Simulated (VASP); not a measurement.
# AlC (Pm-3m) in VASP: single point with PBE

Aim: the single point of AlC with PBE.

Program: VASP 6.6.1. These are calculated values, not measurements. Logs are shortened: lines on timing, memory, paths and dates and some standing lists are left out, and cuts for length are marked.

**1. The cell of the first run**

It takes space group Pm-3m (No. 221, cubic). The conventional cell has a = 2.907 Å, b = 2.907 Å, c = 2.907 Å, α = 90.00°, β = 90.00°, γ = 90.00°. Al (site symmetry m-3m) has 8 C at 2.52 Å and 6 Al at 2.91 Å within 3.3 Å. C (site symmetry m-3m) has 8 Al at 2.52 Å and 6 C at 2.91 Å within 3.3 Å.

The cell was generated, and may not be a known phase.

**2. Single point, PBE, collinear spin**

The input, INCAR:

```
SYSTEM = AlC
  PREC = Accurate
  ENCUT = 600
  EDIFF = 1E-6
  ISMEAR = 0
  SIGMA = 0.1
  LREAL = .FALSE.
  LASPH = .TRUE.
  NELM = 200
  ALGO = Normal
  ISIF = 2
  LWAVE = .FALSE.
  LCHARG = .FALSE.
  ISPIN = 2
  MAGMOM = 0 1
  LORBIT = 11
  GGA = PE
  NBANDS = 14
  GGA_COMPAT = .FALSE.
```

The input, KPOINTS:

```
Automatic mesh
0
G
  6 6 6
  0 0 0
```

The input, POSCAR:

```
AlC
1.0
    2.9073292300      0.0000000000      0.0000000000
    0.0000000000      2.9073292300      0.0000000000
    0.0000000000      0.0000000000      2.9073292300
Al C
1 1
Direct
    0.5000000000      0.5000000000      0.5000000000
    0.0000000000      0.0000000000      0.0000000000
```

Potentials or basis: VASP PAW PBE potentials, release 64 (Al, C).

Started as:

```bash
$ cat potpaw_PBE.64/Al/POTCAR potpaw_PBE.64/C/POTCAR > POTCAR
$ mpirun -np 1 vasp_std > vasp.out
```

OUTCAR:

```text
SYSTEM = AlC
   PREC = Accurate
   ENCUT = 600
   EDIFF = 1E-6
   ISMEAR = 0
   LREAL = .FALSE.
   LASPH = .TRUE.
   NELM = 200
   ISIF = 2
   ISPIN = 2
   LORBIT = 11
   GGA = PE

 ion  position               nearest neighbor table
   1  0.500  0.500  0.500-   2 2.52   2 2.52   2 2.52   2 2.52   2 2.52   2 2.52   2 2.52   2 2.52

   2  0.000  0.000  0.000-   1 2.52   1 2.52   1 2.52   1 2.52   1 2.52   1 2.52   1 2.52   1 2.52

  LATTYP: Found a simple cubic cell.
 ALAT       =     2.9073292300

  Lattice vectors:

 A1 = (   2.9073292300,   0.0000000000,   0.0000000000)
 A2 = (   0.0000000000,   2.9073292300,   0.0000000000)
 A3 = (   0.0000000000,   0.0000000000,   2.9073292300)

Analysis of symmetry for initial positions (statically):
=====================================================================
 Subroutine PRICEL returns:
 Original cell was already a primitive cell.

 Routine SETGRP: Setting up the symmetry group for a
 simple cubic supercell.

 Subroutine GETGRP returns: Found 48 space group operations
 (whereof 48 operations were pure point group operations)
 out of a pool of 48 trial point group operations.

The static configuration has the point symmetry O_h .

Analysis of symmetry for dynamics (positions and initial velocities):
=====================================================================
 Subroutine PRICEL returns:
 Original cell was already a primitive cell.

 Routine SETGRP: Setting up the symmetry group for a
 simple cubic supercell.

 Subroutine GETGRP returns: Found 48 space group operations
 (whereof 48 operations were pure point group operations)
 out of a pool of 48 trial point group operations.

The dynamic configuration has the point symmetry O_h .

Analysis of structural, dynamic, and magnetic symmetry:
=====================================================================
 Subroutine PRICEL returns:
 Original cell was already a primitive cell.

 Routine SETGRP: Setting up the symmetry group for a
 simple cubic supercell.

 Subroutine GETGRP returns: Found 48 space group operations
 (whereof 48 operations were pure point group operations)
 out of a pool of 48 trial point group operations.

The overall configuration has the point symmetry O_h .

 Subroutine INISYM returns: Found 48 space group operations
 (whereof 48 operations are pure point group operations),
 and found     1 'primitive' translations

----------------------------------------------------------------------------------------

                                     Primitive cell

  volume of cell :      24.5744

  direct lattice vectors                    reciprocal lattice vectors
[... 143 lines left out ...]
  band No.  band energies     occupation
      1      -6.5291      1.00000
      2       7.0301      0.99464
      3       7.0301      0.99464
      4       7.0301      0.99464
      5       8.4107      0.00000
      6      13.1383      0.00000
      7      13.1383      0.00000
      8      19.6015      0.00000
      9      19.6015      0.00000
     10      19.6015      0.00000
     11      26.2960      0.00000
     12      26.2960      0.00000
     13      26.2960      0.00000
     14      30.2565      0.00000
[... 308 lines left out ...]
  band No.  band energies     occupation
      1      -0.1383      1.00000
      2       4.3505      1.00000
      3       4.3505      1.00000
      4       4.3505      1.00000
      5       8.2573      0.00000
      6       8.2573      0.00000
      7       8.2573      0.00000
      8      10.8577      0.00000
      9      23.8193      0.00000
     10      23.8193      0.00000
     11      23.8193      0.00000
     12      34.0716      0.00000
     13      34.0716      0.00000
     14      40.4943      0.00000
 Fermi energy:         7.2104915839

 spin component 2

 k-point     1 :       0.0000    0.0000    0.0000
  band No.  band energies     occupation
      1      -6.5292      1.00000
      2       7.0301      0.99463
      3       7.0301      0.99463
      4       7.0301      0.99463
      5       8.4105      0.00000
      6      13.1379      0.00000
      7      13.1379      0.00000
      8      19.6012      0.00000
      9      19.6012      0.00000
     10      19.6012      0.00000
     11      26.2957      0.00000
     12      26.2957      0.00000
     13      26.2957      0.00000
     14      30.2562      0.00000
[... 309 lines left out ...]
      1      -0.1382      1.00000
      2       4.3505      1.00000
      3       4.3505      1.00000
      4       4.3505      1.00000
      5       8.2569      0.00000
      6       8.2569      0.00000
      7       8.2569      0.00000
      8      10.8573      0.00000
      9      23.8191      0.00000
     10      23.8191      0.00000
     11      23.8191      0.00000
     12      34.0711      0.00000
     13      34.0711      0.00000
     14      40.4943      0.00000

------------------------ aborting loop because EDIFF is reached ----------------------------------------

  FORCE on cell =-STRESS in cart. coord.  units (eV):
  Direction    XX          YY          ZZ          XY          YZ          ZX
  --------------------------------------------------------------------------------------
  -------------------------------------------------------------------------------------
  Total       -3.5491291     -3.5491291     -3.5491291     -0.0000000     -0.0000000      0.0000000
  in kB     -231.3927457   -231.3927457   -231.3927457     -0.0000000     -0.0000000      0.0000000
  external PRESSURE =    -231.3927457 kB  Pullay stress =       0.0000000 kB

 VOLUME and BASIS-vectors are now :
 -----------------------------------------------------------------------------
  energy-cutoff  :      600.00
  volume of cell :       24.57
      direct lattice vectors                 reciprocal lattice vectors
     2.907329230  0.000000000  0.000000000     0.343958293  0.000000000  0.000000000
     0.000000000  2.907329230  0.000000000     0.000000000  0.343958293  0.000000000
     0.000000000  0.000000000  2.907329230     0.000000000  0.000000000  0.343958293

 POSITION                                       TOTAL-FORCE (eV/Angst)
 -----------------------------------------------------------------------------------
      1.45366      1.45366      1.45366         0.000000      0.000000      0.000000
      0.00000      0.00000      0.00000         0.000000      0.000000      0.000000
 -----------------------------------------------------------------------------------
    total drift:                               -0.000000      0.000000      0.000000

  FREE ENERGIE OF THE ION-ELECTRON SYSTEM (eV)
  ---------------------------------------------------
  free  energy   TOTEN  =        -9.9346302631 eV

  energy  without entropy=       -9.9279079001  energy(sigma->0) =       -9.93126908

 total charge

# of ion       s       p       d       tot
------------------------------------------
    1        0.370   0.271   0.000   0.641
    2        0.960   1.190   0.000   2.150
--------------------------------------------------
tot          1.330   1.461   0.000   2.790

 magnetization (x)

# of ion       s       p       d       tot
------------------------------------------
    1       -0.000  -0.000   0.000  -0.000
    2        0.000   0.000   0.000   0.000
--------------------------------------------------
tot         -0.000   0.000   0.000  -0.000
```

Wall time 7.2 s (1 thread of Intel Xeon 8481C, shared host); peak memory 0.15 GiB.

Results:

| Quantity | Value |
| --- | --- |
| Free energy | -9.9346 eV |
| Pressure | -23.1 GPa |
| Net moment | 0.00 μB per cell |
| Valence electrons inside the program's atomic spheres | Al 0.64; C 2.15 |

Levels at points of the mesh, in eV from the Fermi level:
Spin up:
```csv
k point,band 1,band 2,band 3,band 4,band 5,band 6,band 7,band 8,band 9
"(0.00, 0.00, 0.00)",-13.74,-0.18,-0.18,-0.18,1.20,5.93,5.93,12.39,12.39
"(0.50, 0.00, 0.00)",-11.11,-8.06,0.97,0.97,4.58,6.15,8.94,8.95,8.95
"(0.50, 0.50, 0.00)",-9.04,-5.20,-5.20,-2.05,1.91,8.33,8.33,11.18,12.34
"(0.50, 0.50, 0.50)",-7.35,-2.86,-2.86,-2.86,1.05,1.05,1.05,3.65,16.61
```
Spin down:
```
           k point  band 2  band 3  band 4  band 5  band 6  band 7
(0.00, 0.00, 0.00)   -0.18   -0.18   -0.18    1.20    5.93    5.93
(0.50, 0.00, 0.00)   -8.06    0.97    0.97    4.58    6.15    8.94
(0.50, 0.50, 0.00)   -5.20   -5.20   -2.05    1.91    8.33    8.33
(0.50, 0.50, 0.50)   -2.86   -2.86   -2.86    1.05    1.05    1.05
```

Caveat: the k points lie up to 0.36 Å⁻¹ apart.
